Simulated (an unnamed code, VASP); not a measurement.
**NbP in VASP and in the unnamed code**

```
Nb P
1.0
    -1.75408    1.75408    5.21433
     1.75408   -1.75408    5.21433
     1.75408    1.75408   -5.21433
Nb P
2 2
Direct
  0.00000 0.00000 0.00000
  0.75000 0.25000 0.50000
  0.50000 0.50000 0.00000
  0.25000 0.75000 0.50000
```

Alike in both runs: task relaxation of cell and atoms; functional PBE; k mesh 16 × 16 × 16; occupations gaussian, width 0.1 eV; no spin polarisation.

|  | VASP | unnamed code |
| --- | --- | --- |
| version | VASP 6.6.1 | unnamed code |
| potentials or method | VASP PAW PBE potentials, release 64 (Nb_sv, P) | scalar-relativistic, plane waves, PAW |
| plane-wave cutoff (eV) | 600 | 420 |
| valence electrons in the cell | 36 | 36 |

VASP gave:

* gap on the k mesh at the Fermi level, each at its own relaxed structure (eV): none
* relaxed volume (Å³/atom): 16.02
* relaxed length of the cell vector where the two differ most in proportion (Å): 5.772

Question: Which values does the unnamed code return?

Answer: gap on the k mesh at the Fermi level, each at its own relaxed structure (eV): none; relaxed volume (Å³/atom): 16.05; relaxed length of the cell vector where the two differ most in proportion (Å): 5.774.

A gap of «none» marks a metal or a gap that the smearing closes.

Time and hardware:

- unnamed code: 45 s of wall time on 1 thread (processor not recorded), started by `dft run input.yaml --threads 1 --pin off --max-ram 3072MiB --backend cpu --events-out ev --progress --plain --runs-dir out`.

Each time is that of a single run on a host shared with other jobs, which can slow it. The unnamed code's time covers its whole relaxation, of 3 steps. The unnamed code was a development build. These times show the scale of the cost.
